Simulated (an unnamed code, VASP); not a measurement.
## One calculation of CO2, two programs

The input POSCAR:

```
CO2
1.0
   -1.9548127151      1.9548127151      2.9673315054
    1.9548127151     -1.9548127151      2.9673315054
    1.9548127151      1.9548127151     -2.9673315054
C O
2 4
Direct
    0.0000000000      0.0000000000      0.0000000000
    0.7500000000      0.2500000000      0.5000000000
    0.3750000000      0.2923507873      0.4173507873
    0.7076492127      0.1250000000      0.0826492127
    0.8750000000      0.9576492127      0.5826492127
    0.0423507873      0.6250000000      0.9173507873
```

File INCAR.step1:

```
PREC = Accurate
ENCUT = 520
ISMEAR = 0
SIGMA = 0.01
LREAL = False
LASPH = True
NELM = 80
NBANDS = 25
GGA = PE
ALGO = Normal
EDIFF = 1E-4
LWAVE = True
LCHARG = False
```

The input INCAR.step2:

```
PREC = Accurate
ENCUT = 520
EDIFF = 1E-6
ISMEAR = 0
SIGMA = 0.01
LREAL = False
LASPH = True
NELM = 80
ALGO = Normal
ISIF = 2
LWAVE = False
LCHARG = False
METAGGA = R2SCAN
LMIXTAU = True
NBANDS = 25
ISTART = 1
```

The input KPOINTS:

```
regular mesh
0
Gamma
  8 8 8
```

Input for the unnamed code:

```yaml
crystal:
  lattice:
    - [-1.9548127151, 1.9548127151, 2.9673315054]
    - [1.9548127151, -1.9548127151, 2.9673315054]
    - [1.9548127151, 1.9548127151, -2.9673315054]
  atoms:
    - { symbol: C, position: [0.0, 0.0, 0.0] }
    - { symbol: C, position: [0.75, 0.25, 0.5] }
    - { symbol: O, position: [0.375, 0.2923507873, 0.4173507873] }
    - { symbol: O, position: [0.7076492127, 0.125, 0.0826492127] }
    - { symbol: O, position: [0.875, 0.9576492127, 0.5826492127] }
    - { symbol: O, position: [0.0423507873, 0.625, 0.9173507873] }
kpoints:
  mp_grid: { grid: [8, 8, 8] }
hamiltonian:
  xc: r2scan
scf:
  occupations: { method: fixed }
  n_extra_bands: 5
output:
  forces: true
  stress: true
  eigenvalues: true
```

Alike in both runs: task single point; functional r2SCAN; k mesh 8 × 8 × 8; no spin polarisation.

|  | VASP | unnamed code |
| --- | --- | --- |
| version | VASP 6.6.1 | unnamed code |
| potentials or method | VASP PAW PBE potentials, release 64 (C, O) | plane waves, PAW |
| plane-wave cutoff (eV) | 520 | 500 |
| occupations | gaussian, width 0.01 eV | fixed |
| valence electrons in the cell | 32 | 32 |

The unnamed code gave:

| Property | Result |
| --- | --- |
| gap on the k mesh at the Fermi level (eV) | 8.59 |
| pressure (GPa) | 0.0 |
| traceless stress, the component that is largest in VASP (GPa) | 0.00 |
| rms of the force components (eV/Å) | 0.000 |

Task: Estimate VASP's values.

Result: gap on the k mesh at the Fermi level (eV): 8.48; pressure (GPa): 2.2; traceless stress, the component that is largest in VASP (GPa): -0.27; rms of the force components (eV/Å): 0.061.

VASP's potentials were made for PBE, not for r2SCAN. Atom by atom the forces differ by 0.061 eV/Å (rms over components).

Time and hardware:

|  | unnamed code | VASP |
| --- | --- | --- |
| wall time | 2.7 s | not given |
| run on | 2 threads | 1 core |
| processor | Intel Xeon 6975P-C (Granite Rapids) | Intel Xeon 6975P-C (Granite Rapids) |
| launch command | `dft run input.yaml --threads 2 --pin off --max-ram 3686MiB --backend cpu --events-out ev --progress --plain --runs-dir out` | `mpirun -np 1 vasp_std > vasp.out` |

Each time is that of a single run on a shared host, so it is rough. A time includes anything else that the run computed. The unnamed code was a development build.
